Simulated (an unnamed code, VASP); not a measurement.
# One calculation of Cu, two programs

```xyz
4
Lattice="0.0000 3.5890 3.5890 3.5890 0.0000 3.5890 3.5890 3.5890 0.0000" Properties=species:S:1:pos:R:3 pbc="T T T"
Cu    2.6941    2.6941    2.6941
Cu    2.6941    4.4838    4.4838
Cu    4.4838    4.4838    2.6941
Cu    4.4838    2.6941    4.4838
```

Alike in both runs: task single point; functional PBE; k mesh 8 × 8 × 8; occupations gaussian, width 0.1 eV; collinear spin.

```csv
,VASP,unnamed code
version,VASP 6.6.1,unnamed code
potentials or method,"VASP PAW PBE potentials, release 64 (Cu), cutoff 520 eV","scalar-relativistic, plane waves, PAW"
valence electrons in the cell,44,76
```

```tsv
	VASP	unnamed code	unnamed code less VASP
gap on the k mesh at the Fermi level (eV)	none	none	-
rms of the force components (eV/Å)	0.033	0.033	-0.0003
net moment per atom (μB)	0.00	0.00	0.000
```

Atom by atom the forces differ by 0.000 eV/Å (rms over components). A gap of «none» marks a metal or a gap that the smearing closes. With one functional, cell and mesh, what is left measures potentials, basis and numerics. VASP's potentials hold 44 valence electrons a cell and the unnamed code's 76, so a difference there can come from the potentials and not from the codes. The unnamed code's warnings: seeded moment not kept.

Run times:

- unnamed code: 56 s of wall time on 2 threads of an Arm Neoverse N1, started by `dft run input.yaml --threads 2 --pin off --max-ram 4096MiB --backend cpu --events-out ev --progress --plain --runs-dir out`.

Each time is that of a single run on a shared host, so it is rough. A time includes anything else that the run computed. The unnamed code was a development build.
